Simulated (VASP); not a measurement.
# CO (P2_13) in VASP: a series of runs, part 2 of 2

VASP 6.6.1.

## (3) Single point, PBE

Contents of INCAR:

```
PREC     = Accurate       # precision mode
ENCUT    = 600            # plane-wave cutoff, eV
EDIFF    = 1E-6           # SCF threshold, eV
ISMEAR   = 0              # smearing method
SIGMA    = 0.02           # smearing width, eV
LREAL    = False          # projectors in reciprocal space
LASPH    = True           # aspherical terms in the spheres
NELM     = 120            # most SCF steps
ALGO     = Normal         # electronic algorithm
ISIF     = 2              # what is computed and relaxed
LWAVE    = False          # write WAVECAR
LCHARG   = False          # write CHGCAR
GGA      = PE             # functional
NBANDS   = 30             # bands
GGA_COMPAT= False
```

Contents of KPOINTS:

```
Automatic mesh
0
Gamma
  4 4 4
  0.5 0.5 0.5
```

Contents of POSCAR:

```
CO
1.0
    6.0978309349      0.0000000000      0.0000000000
    0.0000000000      6.0978309349      0.0000000000
    0.0000000000      0.0000000000      6.0978309349
C O
4 4
Direct
    0.9661477803      0.9661477803      0.9661477803
    0.5338522197      0.0338522197      0.4661477803
    0.4661477803      0.5338522197      0.0338522197
    0.0338522197      0.4661477803      0.5338522197
    0.0736114394      0.0736114394      0.0736114394
    0.4263885606      0.9263885606      0.5736114394
    0.5736114394      0.4263885606      0.9263885606
    0.9263885606      0.5736114394      0.4263885606
```

Potentials or basis: VASP PAW PBE potentials, release 64 (C, O).

The run is started by

```sh
> cat potpaw_PBE.64/C/POTCAR potpaw_PBE.64/O/POTCAR > POTCAR
> mpirun -np 1 vasp_std > vasp.out
```

OUTCAR:

```text
PREC = Accurate
   ENCUT = 600
   EDIFF = 1E-6
   ISMEAR = 0
   LREAL = False
   LASPH = True
   NELM = 120
   ISIF = 2
   GGA = PE

 ion  position               nearest neighbor table
   1  0.966  0.966  0.966-   5 1.14
   2  0.534  0.034  0.466-   6 1.14
   3  0.466  0.534  0.034-   7 1.14
   4  0.034  0.466  0.534-   8 1.14
   5  0.074  0.074  0.074-   1 1.14
   6  0.426  0.926  0.574-   2 1.14
   7  0.574  0.426  0.926-   3 1.14
   8  0.926  0.574  0.426-   4 1.14

  LATTYP: Found a simple cubic cell.
 ALAT       =     6.0978309349

  Lattice vectors:

 A1 = (   6.0978309349,   0.0000000000,   0.0000000000)
 A2 = (   0.0000000000,   6.0978309349,   0.0000000000)
 A3 = (   0.0000000000,   0.0000000000,   6.0978309349)

Analysis of symmetry for initial positions (statically):
=====================================================================
 Subroutine PRICEL returns:
 Original cell was already a primitive cell.

 Routine SETGRP: Setting up the symmetry group for a
 simple cubic supercell.

 Subroutine GETGRP returns: Found 12 space group operations
 (whereof  3 operations were pure point group operations)
 out of a pool of 48 trial point group operations.

The static configuration has the point symmetry C_3 .
 The point group associated with its full space group is T   .

Analysis of symmetry for dynamics (positions and initial velocities):
=====================================================================
 Subroutine PRICEL returns:
 Original cell was already a primitive cell.

 Routine SETGRP: Setting up the symmetry group for a
 simple cubic supercell.

[... 114 lines left out ...]
   IMIX   =      4    mixing-type and parameters
     AMIX     =   0.40;   BMIX     =  1.00
     AMIX_MAG =   1.60;   BMIX_MAG =  1.00
  volume/ion in A,a.u.               =      28.34       191.26
  Fermi-wavevector in a.u.,A,eV,Ry     =   0.918162  1.735075 11.470010  0.843022
  Thomas-Fermi vector in A             =   2.043213
   LORBIT       =      0    0 simple, 1 ext, 2 COOP (PROOUT), +10 PAW based schemes
   GGA     = PE    functional components
   LHFCALC =     F    Hartree Fock is set to
   AEXX    =    0.0000 exact exchange contribution
   IVDW    =     0    specifies the selected vdW correction
   LEPSILON=     F    determine dielectric tensor
   LRPA    =     F    only Hartree local field effects (RPA)
 non-spin polarized calculation
 Gauss-broadening in eV      SIGMA  =   0.02
  energy-cutoff  :      600.00
  volume of cell :      226.74
 maximum number of plane-waves:      7576
 NGX is ok and might be reduce to    50

 number of electron      40.0000012 magnetization

 Free energy of the ion-electron system (eV)
  ---------------------------------------------------
  ext. energy  EPLUGINS =         0.00000000
  ---------------------------------------------------
  free energy    TOTEN  =       -59.30769216 eV

  energy without entropy =      -59.30769216  energy(sigma->0) =      -59.30769216

 E-fermi :  -5.9570     XC(G=0):  -5.6958

 val. band max:       -6.0997029547   @ k =   0.1250   0.1250   0.1250
 cond. band min:       0.2176567353   @ k =   0.3750   0.1250   0.1250
 fundamental gap:      6.3173596900
 Fermi energy:        -5.9569583455

 k-point     1 :       0.1250    0.1250    0.1250
  band No.  band energies     occupation
      1     -26.5922      2.00000
      2     -26.5750      2.00000
      3     -26.5719      2.00000
      4     -26.5696      2.00000
      5     -11.3237      2.00000
      6     -11.3100      2.00000
[... 121 lines left out ...]
     29       4.0854      0.00000
     30       4.2913      0.00000

------------------------ aborting loop because EDIFF is reached ----------------------------------------

  FORCE on cell =-STRESS in cart. coord.  units (eV):
  Direction    XX          YY          ZZ          XY          YZ          ZX
  --------------------------------------------------------------------------------------
  -------------------------------------------------------------------------------------
  Total        1.1680553      1.1680553      1.1680553      0.0000000     -0.0000000     -0.0000000
  in kB        8.2536841      8.2536841      8.2536841      0.0000000     -0.0000000     -0.0000000
  external PRESSURE =       8.2536841 kB  Pullay stress =       0.0000000 kB

 VOLUME and BASIS-vectors are now :
 -----------------------------------------------------------------------------
  energy-cutoff  :      600.00
  volume of cell :      226.74
      direct lattice vectors                 reciprocal lattice vectors
     6.097830935  0.000000000  0.000000000     0.163992739  0.000000000  0.000000000
     0.000000000  6.097830935  0.000000000     0.000000000  0.163992739  0.000000000
     0.000000000  0.000000000  6.097830935     0.000000000  0.000000000  0.163992739

 POSITION                                       TOTAL-FORCE (eV/Angst)
 -----------------------------------------------------------------------------------
      5.89141      5.89141      5.89141        -0.522801     -0.522801     -0.522801
      3.25534      0.20643      2.84249         0.522801      0.522801     -0.522801
      2.84249      3.25534      0.20643        -0.522801      0.522801      0.522801
      0.20643      2.84249      3.25534         0.522801     -0.522801      0.522801
      0.44887      0.44887      0.44887         0.523527      0.523527      0.523527
      2.60005      5.64896      3.49779        -0.523527     -0.523527      0.523527
      3.49779      2.60005      5.64896         0.523527     -0.523527     -0.523527
      5.64896      3.49779      2.60005        -0.523527      0.523527     -0.523527
 -----------------------------------------------------------------------------------
    total drift:                               -0.000000     -0.000000     -0.000000

  FREE ENERGIE OF THE ION-ELECTRON SYSTEM (eV)
  ---------------------------------------------------
  free  energy   TOTEN  =       -59.3076921564 eV

  energy  without entropy=      -59.3076921564  energy(sigma->0) =      -59.30769216
```

OSZICAR:

```text
N       E                     dE             d eps       ncg     rms          rms(c)
DAV:   1     0.273790152620E+03    0.27379E+03   -0.18493E+04   240   0.121E+03
DAV:   2    -0.302405257823E+02   -0.30403E+03   -0.29779E+03   314   0.264E+02
DAV:   3    -0.620829762131E+02   -0.31842E+02   -0.31548E+02   288   0.912E+01
DAV:   4    -0.625363086854E+02   -0.45333E+00   -0.45263E+00   290   0.127E+01
DAV:   5    -0.625410427395E+02   -0.47341E-02   -0.47334E-02   304   0.126E+00    0.141E+01
DAV:   6    -0.599057898476E+02    0.26353E+01   -0.68772E+00   240   0.169E+01    0.739E+00
DAV:   7    -0.594302570643E+02    0.47553E+00   -0.58718E-01   278   0.544E+00    0.388E+00
DAV:   8    -0.593134202100E+02    0.11684E+00   -0.56096E-01   296   0.383E+00    0.100E+00
DAV:   9    -0.593084251354E+02    0.49951E-02   -0.45799E-02   296   0.122E+00    0.315E-01
DAV:  10    -0.593075040638E+02    0.92107E-03   -0.31714E-03   270   0.422E-01    0.811E-02
DAV:  11    -0.593076955495E+02   -0.19149E-03   -0.73248E-04   290   0.164E-01    0.400E-02
DAV:  12    -0.593076912852E+02    0.42643E-05   -0.98307E-05   292   0.554E-02    0.120E-02
DAV:  13    -0.593076921564E+02   -0.87116E-06   -0.58840E-06   262   0.132E-02
   1 F= -.59307692E+02 E0= -.59307692E+02  d E =-.106310E-24
```

stdout:

```text
POSCAR found type information on POSCAR C O
 POSCAR found :  2 types and       8 ions
 scaLAPACK will be used
 LDA part: xc-table for (Slater+PW92), standard interpolation
 POSCAR, INCAR and KPOINTS ok, starting setup
 FFT: planning ... GRIDC
 FFT: planning ... GRID_SOFT
 FFT: planning ... GRID
 WAVECAR not read
 entering main loop
```

It took 37 s on 1 thread of Intel Xeon (Emerald Rapids), shared host; peak memory 0.34 GiB.

What came out:

```yaml
Free_energy: -59.3077 eV
Pressure: 0.8 GPa
Largest_force: 0.907 eV/Å
Band_gap_on_the_k_mesh: 6.32 eV (least direct gap 6.32 eV)
```

Forces in eV/Å, atoms in the order of the input:
```
C   -0.523 -0.523 -0.523
C    0.523  0.523 -0.523
C   -0.523  0.523  0.523
C    0.523 -0.523  0.523
O    0.524  0.524  0.524
O   -0.524 -0.524  0.524
O    0.524 -0.524 -0.524
O   -0.524  0.524 -0.524
```

Caveat: this functional lacks dispersion, which holds the molecules together, so the pressure and a relaxed volume are unreliable; a shifted mesh leaves out Γ, where band edges can lie. A hybrid or GW would open this gap; PBE tends to underestimate it.

## (4) Relaxation of cell and atoms, PBE

This run uses another cell than the first one, of 22.31 Å³/atom.

Contents of INCAR:

```
PREC = Accurate
ENCUT = 600
EDIFF = 1E-7
ISMEAR = 0
SIGMA = 0.1
LREAL = F
LASPH = T
NELM = 120
ALGO = Normal
ISIF = 3
LWAVE = F
LCHARG = F
GGA = PE
IBRION = 2
NSW = 90
EDIFFG = -0.04
GGA_COMPAT = F
NELMIN = 4
```

Contents of KPOINTS:

```
regular mesh
0
Gamma
  4 4 4
```

Contents of POSCAR:

```
CO
1.0
    5.6300000000      0.0000000000      0.0000000000
    0.0000000000      5.6300000000      0.0000000000
    0.0000000000      0.0000000000      5.6300000000
C O
4 4
Direct
    0.9580000000      0.9580000000      0.9580000000
    0.5420000000      0.0420000000      0.4580000000
    0.4580000000      0.5420000000      0.0420000000
    0.0420000000      0.4580000000      0.5420000000
    0.0670000000      0.0670000000      0.0670000000
    0.4330000000      0.9330000000      0.5670000000
    0.5670000000      0.4330000000      0.9330000000
    0.9330000000      0.5670000000      0.4330000000
```

The run is started by

```sh
> cat potpaw_PBE.64/C/POTCAR potpaw_PBE.64/O/POTCAR > POTCAR
> mpirun -np 1 vasp_std > vasp.out
```

It took 36 min on 1 thread of Oxide Virtual Turin-like, shared host; peak memory 0.31 GiB.

It converged, with:

| Quantity | Value |
| --- | --- |
| Free energy | -59.2763 eV |
| Relaxed volume | 26.79 Å³/atom |
| Relaxed cell | a = 5.984 Å, b = 5.984 Å, c = 5.984 Å, α = 90.00°, β = 90.00°, γ = 90.00° |
| Space group after relaxing (to 0.1 Å) | P2_13 (No. 198) |
| Pressure after relaxing | 0.0 GPa |
| Largest force after relaxing | 0.019 eV/Å |
| Band gap on the k mesh | 6.18 eV |

Forces on the atoms (eV/Å):
```
C   -0.004 -0.004 -0.004
C    0.004  0.004 -0.004
C   -0.004  0.004  0.004
C    0.004 -0.004  0.004
O    0.011  0.011  0.011
O   -0.011 -0.011  0.011
O    0.011 -0.011 -0.011
O   -0.011  0.011 -0.011
```

Final structure:
```
C O
1.0
     5.98431    0.00000    0.00000
     0.00000    5.98431    0.00000
     0.00000    0.00000    5.98431
C O
4 4
Direct
  0.95955 0.95955 0.95955
  0.54045 0.04045 0.45955
  0.45955 0.54045 0.04045
  0.04045 0.45955 0.54045
  0.06980 0.06980 0.06980
  0.43020 0.93020 0.56980
  0.56980 0.43020 0.93020
  0.93020 0.56980 0.43020
```

Levels at points of the mesh, in eV from the valence-band top:
| k point | band 17 | band 18 | band 19 | band 20 | band 21 | band 22 | band 23 | band 24 |
| --- | --- | --- | --- | --- | --- | --- | --- | --- |
| (0.00, 0.00, 0.00) | -0.83 | -0.03 | -0.03 | -0.03 | 6.33 | 6.33 | 6.33 | 6.85 |
| (0.50, 0.00, 0.00) | -0.41 | -0.41 | 0.00 | 0.00 | 6.21 | 6.21 | 6.75 | 6.75 |
| (0.50, 0.50, 0.00) | -0.27 | -0.27 | -0.14 | -0.14 | 6.34 | 6.34 | 6.61 | 6.61 |
| (0.50, 0.50, 0.50) | -0.21 | -0.21 | -0.21 | -0.21 | 6.58 | 6.58 | 6.58 | 6.58 |

Caveat: the volume moved by over 15 % at a fixed basis, so the end points are rough; this functional lacks dispersion, which holds the molecules together, so the pressure and a relaxed volume are unreliable. A k mesh can miss the band edges.

## (5) Summary

```tsv
task	potentials or basis	cell	k mesh	cutoff (eV)	smearing	gap on the mesh (eV)	pressure (GPa)	largest force (eV/Å)
single point	VASP PAW PBE potentials, release 64 (C_h, O_h)	a = 6.098 Å, 8 atoms, atomic positions A	4 × 4 × 4	1340	gaussian 0.02 eV	6.31	-0.1	0.02
single point	VASP PAW PBE potentials, release 64 (C, O)	a = 6.098 Å, 8 atoms, atomic positions A	4 × 4 × 4, shifted	600	gaussian 0.02 eV	6.32	0.8	0.91
relaxation of cell and atoms	VASP PAW PBE potentials, release 64 (C, O)	relaxed from a = 5.630 Å, 8 atoms, atomic positions B	4 × 4 × 4	600	gaussian 0.1 eV	6.18	0.0	0.02
```

Alike in all rows: level PBE; no spin polarisation.

Caveats: this functional lacks dispersion, which holds the molecules together, so the pressure and a relaxed volume are unreliable; a shifted mesh leaves out Γ, where band edges can lie (at least some runs); the volume moved by over 15 % at a fixed basis, so the end points are rough (at least some runs).

Absolute energies hang on the potentials; compare differences alone.
